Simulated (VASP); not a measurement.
Here is a VASP 6.6.1 calculation.

Contents of INCAR:

```
SYSTEM = Mg108O107
PREC     = Accurate       ! precision mode
ENCUT    = 520            ! plane-wave cutoff, eV
EDIFF    = 1E-7           ! SCF threshold, eV
ISMEAR   = -1             ! smearing method
SIGMA    = 0.05           ! smearing width, eV
LREAL    = Auto         
LASPH    = .TRUE.         ! aspherical terms in the spheres
NELM     = 80             ! most SCF steps
ALGO     = Normal         ! electronic algorithm
ISIF     = 2              ! what is computed and relaxed
LWAVE    = .FALSE.        ! write WAVECAR
LCHARG   = .FALSE.        ! write CHGCAR
GGA      = PS             ! functional
NBANDS   = 542            ! bands
LUSENCCL = .FALSE.
```

KPOINTS

```
regular mesh
0
G
  1 1 1
  0 0 0
```

File POSCAR:

```
Mg108O107
1.0
   12.6432110000      0.0000000000      0.0000000000
    0.0000000000     12.6432110000      0.0000000000
    0.0000000000      0.0000000000     12.6432110000
O Mg
107 108
Direct
    0.1665240000      0.9998460000      0.9998010000
    0.1664970000      0.9998530000      0.3330430000
    0.1665040000      0.9998560000      0.6664680000
    0.1665050000      0.3331270000      0.9997830000
    0.1664420000      0.3330910000      0.3330550000
    0.1664190000      0.3331250000      0.6665240000
[... 207 lines left out ...]
    0.6668200000      0.8335610000      0.4997650000
    0.6666540000      0.8332190000      0.8331850000
```

Potentials or basis: VASP PAW PBE potentials, release 64 (O, Mg).

Command:

```bash
$ cat potpaw_PBE.64/O/POTCAR potpaw_PBE.64/Mg/POTCAR > POTCAR
$ mpirun -np 1 vasp_gam > vasp.out
```

Question: What does it give for the band gap on the k mesh?

Answer: 2.30 eV.

Question: Estimate the largest force.

Answer: 0.030 eV/Å.

Question: What does it give for the pressure?

Answer: -0.3 GPa.

Caveat: the k points lie up to 0.50 Å⁻¹ apart; the PAW data sets were made with another functional, which shifts forces and pressure a little.

The PBEsol single point behind this (215 atoms in its input) needed 5.2 min on one NVIDIA H100 GPU, with one MPI rank of AMD EPYC 7R13 (Zen 3). The host and GPU were shared with other jobs, which can slow a run.
